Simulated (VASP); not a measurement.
# SnO (P4/nmm) in VASP: relaxation of shape and atoms at fixed volume with PBEsol

Aim: the relaxation of shape and atoms at fixed volume of SnO with PBEsol.

Everything below comes from runs of VASP 6.6.1. Logs are shortened: lines on timing, memory, paths and dates and some standing lists are left out, and cuts for length are marked.

## Step 1: The cell of the first run

The structure is tetragonal, space group P4/nmm (No. 129). The conventional cell has a = 3.748 Å, b = 3.748 Å, c = 4.604 Å, α = 90.00°, β = 90.00°, γ = 90.00°. Sn (site symmetry 4mm) has 4 O at 2.19 Å within 2.9 Å. O (site symmetry -4m2) has 4 Sn at 2.19 Å and 4 O at 2.65 Å within 2.9 Å.

## Step 2: Relaxation of shape and atoms at fixed volume, PBEsol (16.17 Å³/atom)

INCAR reads:

```
SYSTEM = SnO
PREC = Accurate
ENCUT = 600
EDIFF = 1E-6
ISMEAR = 0
SIGMA = 0.1
LREAL = .False.
LASPH = .True.
NELM = 60
ALGO = Fast
ISIF = 4
LWAVE = .False.
LCHARG = .False.
GGA = PS
IBRION = 2
NSW = 50
EDIFFG = -0.01
```

KPOINTS reads:

```
Automatic mesh
0
Gamma
  12 12 10
  0 0 0
```

POSCAR reads:

```
SnO
1.0
    3.7482285717      0.0000000000      0.0000000000
    0.0000000000      3.7482285717      0.0000000000
    0.0000000000      0.0000000000      4.6039493126
Sn O
2 2
Direct
    0.5000000000      0.0000000000      0.2480945193
    0.0000000000      0.5000000000      0.7519054807
    0.0000000000      0.0000000000      0.0000000000
    0.5000000000      0.5000000000      0.0000000000
```

Potentials or basis: VASP PAW PBE potentials, release 64 (Sn_d, O).

Run with:

```bash
cat potpaw_PBE.64/Sn_d/POTCAR potpaw_PBE.64/O/POTCAR > POTCAR
mpirun -np 1 vasp_std > vasp.out
```

OUTCAR:

```text
SYSTEM = SnO
   PREC = Accurate
   ENCUT = 600
   EDIFF = 1E-6
   ISMEAR = 0
   LREAL = .False.
   LASPH = .True.
   NELM = 60
   ISIF = 4
   GGA = PS
   IBRION = 2
   NSW = 50
   EDIFFG = -0.01

 ion  position               nearest neighbor table
   1  0.500  0.000  0.248-   3 2.19   4 2.19   4 2.19   3 2.19   2 3.50   2 3.50   2 3.50   2 3.50
                             2 3.52   2 3.52   2 3.52   2 3.52
   2  0.000  0.500  0.752-   3 2.19   4 2.19   3 2.19   4 2.19   1 3.50   1 3.50   1 3.50   1 3.50
                             1 3.52   1 3.52   1 3.52   1 3.52
   3  0.000  0.000  0.000-   1 2.19   2 2.19   2 2.19   1 2.19
   4  0.500  0.500  0.000-   1 2.19   2 2.19   1 2.19   2 2.19

  LATTYP: Found a simple tetragonal cell.
 ALAT       =     3.7482285717
 C/A-ratio  =     1.2283000421

  Lattice vectors:

 A1 = (   3.7482285717,   0.0000000000,   0.0000000000)
 A2 = (   0.0000000000,   3.7482285717,   0.0000000000)
 A3 = (   0.0000000000,   0.0000000000,   4.6039493126)

Analysis of symmetry for initial positions (statically):
=====================================================================
 Subroutine PRICEL returns:
 Original cell was already a primitive cell.

 Routine SETGRP: Setting up the symmetry group for a
 simple tetragonal supercell.

 Subroutine GETGRP returns: Found 16 space group operations
 (whereof  8 operations were pure point group operations)
 out of a pool of 16 trial point group operations.

The static configuration has the point symmetry D_2d.
 The point group associated with its full space group is D_4h.

Analysis of symmetry for dynamics (positions and initial velocities):
=====================================================================
 Subroutine PRICEL returns:
 Original cell was already a primitive cell.

 Routine SETGRP: Setting up the symmetry group for a
 simple tetragonal supercell.

 Subroutine GETGRP returns: Found 16 space group operations
 (whereof  8 operations were pure point group operations)
 out of a pool of 16 trial point group operations.

The dynamic configuration has the point symmetry D_2d.
 The point group associated with its full space group is D_4h.

 Subroutine INISYM returns: Found 16 space group operations
 (whereof  8 operations are pure point group operations),
 and found     1 'primitive' translations

----------------------------------------------------------------------------------------

                                     Primitive cell

  volume of cell :      64.6819

  direct lattice vectors                    reciprocal lattice vectors
     3.748228572  0.000000000  0.000000000     0.266792694  0.000000000  0.000000000
     0.000000000  3.748228572  0.000000000     0.000000000  0.266792694  0.000000000
     0.000000000  0.000000000  4.603949313     0.000000000  0.000000000  0.217204824

  length of vectors
     3.748228572  3.748228572  4.603949313     0.266792694  0.266792694  0.217204824

  position of ions in fractional coordinates (direct lattice)
     0.500000000  0.000000000  0.248094519
     0.000000000  0.500000000  0.751905481
     0.000000000  0.000000000  0.000000000
     0.500000000  0.500000000  0.000000000

  ion indices of the primitive-cell ions
   primitive index   ion index
                 1           1
                 2           2
                 3           3
                 4           4

----------------------------------------------------------------------------------------

 KPOINTS: Automatic mesh

Automatic generation of k-mesh.
 Grid dimensions read from file:
 generate k-points for:   12   12   10

 Generating k-lattice:

  Cartesian coordinates                     Fractional coordinates (reciprocal lattice)
     0.022232725  0.000000000  0.000000000     0.083333333  0.000000000  0.000000000
     0.000000000  0.022232725  0.000000000     0.000000000  0.083333333  0.000000000
     0.000000000  0.000000000  0.021720482     0.000000000  0.000000000  0.100000000

  Length of vectors
     0.022232725  0.022232725  0.021720482

  Shift w.r.t. Gamma in fractional coordinates (k-lattice)
     0.000000000  0.000000000  0.000000000

 Subroutine IBZKPT returns following result:
 ===========================================

 Found    168 irreducible k-points:

 Following reciprocal coordinates:
            Coordinates               Weight
  0.000000  0.000000  0.000000      1.000000
  0.083333  0.000000  0.000000      4.000000
  0.166667  0.000000  0.000000      4.000000
  0.250000  0.000000  0.000000      4.000000
  0.333333  0.000000  0.000000      4.000000
  0.416667  0.000000  0.000000      4.000000
[... 16 lines left out ...]
  0.333333  0.333333  0.000000      4.000000
  0.416667  0.333333  0.000000      8.000000
 [... further k-points ...]
   k-points           NKPTS =    168   k-points in BZ     NKDIM =    168   number of bands    NBANDS=     24
   number of dos      NEDOS =    301   number of ions     NIONS =      4
   total plane-waves  NPLWV =  36000
   dimension x,y,z NGX =    30 NGY =   30 NGZ =   40
   dimension x,y,z NGXF=    60 NGYF=   60 NGZF=   80
   ions per type =               2   2
   NGX,Y,Z   is equivalent  to a cutoff of  13.31, 13.31, 14.44 a.u.
   NGXF,Y,Z  is equivalent  to a cutoff of  26.61, 26.61, 28.89 a.u.
 SYSTEM =  SnO
   PREC   = accura    normal or accurate (medium, high low for compatibility)
   ISTART =      0    job   : 0-new  1-cont  2-samecut
   ICHARG =      2    charge: 1-file 2-atom 10-const
   ISPIN  =      1    spin polarized calculation?
   LNONCOLLINEAR =      F non collinear calculations
   LSORBIT =      F    spin-orbit coupling
   LASPH  =      T    aspherical Exc in radial PAW
   ENCUT  =  600.0 eV  44.10 Ry    6.64 a.u.   7.49  7.49  9.20*2*pi/ulx,y,z
   NELM   =     60;   NELMIN=  2; NELMDL= -5     # of ELM steps
   EDIFF  = 0.1E-05   stopping-criterion for ELM
   LREAL  =      F    real-space projection
   EDIFFG = -.1E-01   stopping-criterion for IOM
   NSW    =     50    number of steps for IOM
   IBRION =      2    ionic relax: 0-MD 1-quasi-New 2-CG
   NFREE  =      1    steps in history (QN), initial steepest desc. (CG)
   ISIF   =      4    stress and relaxation
   ISYM   =      2    0-nonsym 1-usesym 2-fastsym
   POTIM  = 0.5000    time-step for ionic-motion
   TEBEG  =    0.0;   TEEND  =   0.0 temperature during run
   PSTRESS=    0.0 pullay stress
   NELECT =      40.0000    total number of electrons
   NUPDOWN=      -1.0000    fix difference up-down
   EMIN   =  10.00;   EMAX   =-10.00  energy-range for DOS
   EFERMI =   0.00;   METHOD = LEGACY
   ISMEAR =     0;   SIGMA  =   0.10  broadening in eV -4-tet -1-fermi 0-gaus
   EFERMI_NEDOS =   21; number of points for ismear=-14 and -15
   IALGO  =     68    algorithm
   IMIX   =      4    mixing-type and parameters
     AMIX     =   0.40;   BMIX     =  1.00
     AMIX_MAG =   1.60;   BMIX_MAG =  1.00
  volume/ion in A,a.u.               =      16.17       109.12
  Fermi-wavevector in a.u.,A,eV,Ry     =   1.394764  2.635721 26.468305  1.945366
  Thomas-Fermi vector in A             =   2.518281
   LORBIT       =      0    0 simple, 1 ext, 2 COOP (PROOUT), +10 PAW based schemes
   GGA     = PS    functional components
   LHFCALC =     F    Hartree Fock is set to
   AEXX    =    0.0000 exact exchange contribution
   IVDW    =     0    specifies the selected vdW correction
   LEPSILON=     F    determine dielectric tensor
   LRPA    =     F    only Hartree local field effects (RPA)
 conjugate gradient relaxation of ions
 non-spin polarized calculation
 RMM-DIIS sequential band-by-band and
 Gauss-broadening in eV      SIGMA  =   0.10
  energy-cutoff  :      600.00
  volume of cell :       64.68
 maximum number of plane-waves:      2194
 NGX is ok and might be reduce to    30

--------------------------------------- Ionic step        1  -------------------------------------------

 number of electron      39.9999999 magnetization

 Free energy of the ion-electron system (eV)
  ---------------------------------------------------
  ext. energy  EPLUGINS =         0.00000000
  ---------------------------------------------------
  free energy    TOTEN  =       -24.16951302 eV

  energy without entropy =      -24.16747287  energy(sigma->0) =      -24.16849295

------------------------ aborting loop because EDIFF is reached ----------------------------------------

  FORCE on cell =-STRESS in cart. coord.  units (eV):
  Direction    XX          YY          ZZ          XY          YZ          ZX
  --------------------------------------------------------------------------------------
  -------------------------------------------------------------------------------------
  Total        2.0555221      2.0555221      1.7541333      0.0000000      0.0000000      0.0000000
  in kB       50.9155059     50.9155059     43.4500734      0.0000000      0.0000000      0.0000000
  external PRESSURE =      48.4270284 kB  Pullay stress =       0.0000000 kB

 VOLUME and BASIS-vectors are now :
 -----------------------------------------------------------------------------
  energy-cutoff  :      600.00
  volume of cell :       64.68
      direct lattice vectors                 reciprocal lattice vectors
     3.748228572  0.000000000  0.000000000     0.266792694  0.000000000  0.000000000
     0.000000000  3.748228572  0.000000000     0.000000000  0.266792694  0.000000000
     0.000000000  0.000000000  4.603949313     0.000000000  0.000000000  0.217204824
[... 115 lines left out ...]
 POSITION                                       TOTAL-FORCE (eV/Angst)
 -----------------------------------------------------------------------------------
      1.88013     -0.00000      1.16453        -0.000000      0.000000     -0.007480
      3.76027      1.88013      3.40998         0.000000     -0.000000      0.007480
      3.76027      0.00000      0.00000        -0.000000      0.000000      0.000000
      1.88013      1.88013      0.00000         0.000000     -0.000000      0.000000
 -----------------------------------------------------------------------------------
    total drift:                                0.000000      0.000000      0.000000

  FREE ENERGIE OF THE ION-ELECTRON SYSTEM (eV)
  ---------------------------------------------------
  free  energy   TOTEN  =       -24.1869072181 eV

  energy  without entropy=      -24.1844556489  energy(sigma->0) =      -24.18568143

--------------------------------------- Ionic step        5  -------------------------------------------

 number of electron      40.0000012 magnetization

 Free energy of the ion-electron system (eV)
  ---------------------------------------------------
  ext. energy  EPLUGINS =         0.00000000
  ---------------------------------------------------
  free energy    TOTEN  =       -24.18756558 eV

  energy without entropy =      -24.18515882  energy(sigma->0) =      -24.18636220

 E-fermi :   7.9858     XC(G=0): -10.9530

 val. band max:        7.9456475281   @ k =   0.5000   0.4167   0.0000
 cond. band min:       7.9883950494   @ k =   0.0000   0.0000   0.1000
 fundamental gap:      0.0427475213
 Fermi energy:         7.9858485493

 k-point     1 :       0.0000    0.0000    0.0000
  band No.  band energies     occupation
      1     -14.0614      2.00000
      2     -13.5997      2.00000
      3     -13.5997      2.00000
      4     -13.5721      2.00000
      5     -13.5427      2.00000
      6     -13.5383      2.00000
[... 16 lines left out ...]
     23      12.2925      0.00000
     24      13.1272      0.00000
[... 598 lines left out ...]
      2     -13.9680      2.00000
      3     -13.5544      2.00000
      4     -13.5494      2.00000
      5     -13.5403      2.00000
      6     -13.5197      2.00000
[... 16 lines left out ...]
     23      12.5341      0.00000
     24      12.8313      0.00000

 [... further k-points ...]

------------------------ aborting loop because EDIFF is reached ----------------------------------------

  FORCE on cell =-STRESS in cart. coord.  units (eV):
  Direction    XX          YY          ZZ          XY          YZ          ZX
  --------------------------------------------------------------------------------------
  -------------------------------------------------------------------------------------
  Total        1.0024242      1.0024242      0.9986034      0.0000000     -0.0000000      0.0000000
  in kB       24.8301559     24.8301559     24.7355147      0.0000000     -0.0000000      0.0000000
  external PRESSURE =      24.7986089 kB  Pullay stress =       0.0000000 kB

 VOLUME and BASIS-vectors are now :
 -----------------------------------------------------------------------------
  energy-cutoff  :      600.00
  volume of cell :       64.68
      direct lattice vectors                 reciprocal lattice vectors
     3.769864414  0.000000000  0.000000000     0.265261529  0.000000000  0.000000000
     0.000000000  3.769864414  0.000000000     0.000000000  0.265261529  0.000000000
     0.000000000 -0.000000000  4.551255385     0.000000000 -0.000000000  0.219719597

 POSITION                                       TOTAL-FORCE (eV/Angst)
 -----------------------------------------------------------------------------------
      1.88493     -0.00000      1.15919         0.000000     -0.000000      0.006406
      0.00000      1.88493      3.39206        -0.000000      0.000000     -0.006406
      0.00000     -0.00000      4.55126        -0.000000      0.000000      0.000000
      1.88493      1.88493      0.00000         0.000000     -0.000000      0.000000
 -----------------------------------------------------------------------------------
    total drift:                                0.000000      0.000000      0.000000

  FREE ENERGIE OF THE ION-ELECTRON SYSTEM (eV)
  ---------------------------------------------------
  free  energy   TOTEN  =       -24.1875655757 eV

  energy  without entropy=      -24.1851588235  energy(sigma->0) =      -24.18636220

 reached required accuracy - stopping structural energy minimisation
```

Wall time 19 min (1 thread of Oxide Virtual Turin-like, shared host); peak memory 0.36 GiB.

Results:

```
Free energy                  : -24.1876 eV
Energy gained by relaxing    : 4.5 meV/atom
Ionic steps                  : 5
Pressure after relaxing      : 2.5 GPa
Largest force after relaxing : 0.006 eV/Å
Band gap on the k mesh       : zero (bands 20 and 21 overlap by 0.51 eV)
```

Forces on the atoms (eV/Å):
```
Sn   0.000  0.000  0.006
Sn   0.000  0.000 -0.006
O    0.000  0.000  0.000
O    0.000  0.000  0.000
```

The path:
```tsv
step	energy change (eV)	largest force (eV/Å)	pressure (GPa)	volume (Å³)
1	0.0000	0.5397	4.84	64.68
2	-0.0160	0.0430	2.97	64.68
3	-0.0162	0.0187	2.63	64.68
4	-0.0174	0.0075	2.54	64.68
5	-0.0181	0.0064	2.48	64.68
```

Final structure:
```cif
data_structure
_symmetry_space_group_name_H-M 'P 1'
_symmetry_Int_Tables_number 1
_cell_length_a 3.7699
_cell_length_b 3.7699
_cell_length_c 4.5513
_cell_angle_alpha 90.000
_cell_angle_beta 90.000
_cell_angle_gamma 90.000
_cell_volume 64.68
loop_
_atom_site_label
_atom_site_type_symbol
_atom_site_fract_x
_atom_site_fract_y
_atom_site_fract_z
_atom_site_occupancy
Sn1 Sn 0.50000 0.00000 0.25470 1
Sn2 Sn 0.00000 0.50000 0.74530 1
O1 O 0.00000 0.00000 0.00000 1
O2 O 0.50000 0.50000 0.00000 1
```

Levels at points of the mesh, in eV from the Fermi level:
```
           k point  band 16  band 17  band 18  band 19  band 20  band 21  band 22  band 23  band 24
(0.00, 0.00, 0.00)    -6.53    -3.61    -3.25    -3.25     0.04     2.43     4.31     4.31     5.14
(0.50, 0.00, 0.00)    -5.18    -5.02    -5.02    -3.01    -3.01     3.53     3.53     5.78     5.78
(0.50, 0.50, 0.00)    -5.28    -2.58    -2.58    -1.96    -1.96    -0.46    -0.46     4.47     4.47
(0.00, 0.00, 0.50)    -3.72    -3.27    -3.27    -2.58    -2.28     1.68     2.42     2.42     3.42
(0.50, 0.00, 0.50)    -5.78    -4.95    -4.95    -1.81    -1.81     2.91     2.91     5.10     5.10
(0.50, 0.50, 0.50)    -6.00    -3.09    -3.09    -2.58    -2.58     2.13     2.13     4.61     4.61
```

Caveat: semilocal functionals underestimate gaps, and a narrow one can read as zero; the PAW data sets were made with another functional, which shifts forces and pressure a little; spin-orbit coupling is left out, which moves the levels of the heavy elements.

The gap in the log of VASP goes by the Fermi energy; the results here count the filled bands.